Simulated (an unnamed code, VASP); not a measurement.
**Two plane-wave programs on ZnCd2SeS2**

```
Zn Cd Se S
1.0
     1.95272    1.12740    9.42521
    -1.95272    1.12740    9.42521
     0.00000   -2.25480    9.42521
Zn Cd Se S
1 2 1 2
Direct
  0.50000 0.50000 0.50000
  0.39354 0.39354 0.39354
  0.60646 0.60646 0.60646
  0.00000 0.00000 0.00000
  0.78468 0.78468 0.78468
  0.21532 0.21532 0.21532
```

Change from the starting cell: species swapped into the Sr2CuBrO2 type (R-3m, No. 166).

Alike in both runs: functional PBE; k mesh 3 × 3 × 3; occupations gaussian, width 0.15 eV; no spin polarisation.

The unnamed code relaxed the structure, and its values are those at the end. VASP's run is a single point on that final structure, the one shown.

```csv
,VASP,unnamed code
version,VASP 6.6.1,unnamed code
potentials or method,"VASP PAW PBE potentials, release 64 (Zn, Cd, Se, S)","scalar-relativistic, plane waves, PAW"
plane-wave cutoff (eV),500,420
valence electrons in the cell,54,80
```

|  | VASP | unnamed code | unnamed code less VASP |
| --- | --- | --- | --- |
| gap on the k mesh at the Fermi level (eV) | 0.20 | 0.21 | +0.008 |
| least direct gap on the mesh (eV) | 0.20 | 0.21 | +0.008 |
| pressure (GPa) | 0.3 | 0.0 | -0.30 |
| rms of the force components (eV/Å) | 0.008 | 0.000 | -0.0075 |

The functional is the same, so the differences come from potentials, cutoffs and numerics. VASP's potentials hold 54 valence electrons a cell and the unnamed code's 80, so a difference there can come from the potentials and not from the codes.

The k mesh is coarse, so the values compare programs but aren't converged.

Time and hardware:

|  | unnamed code | VASP |
| --- | --- | --- |
| wall time | 44 s | not given |
| run on | 1 thread | 1 core |
| processor | Intel Xeon Platinum 8488C (Sapphire Rapids) | AMD EPYC 7R13 |
| launch command | `dft run input.yaml --threads 1 --pin off --max-ram 2560MiB --backend cpu --events-out ev --progress --plain --runs-dir out` | `mpirun -np 1 vasp_std > vasp.out` |

Each time is that of a single run on a host shared with other jobs, which can slow it. The unnamed code's time covers its whole relaxation, of 16 steps. The unnamed code was a development build. These times show the scale of the cost.
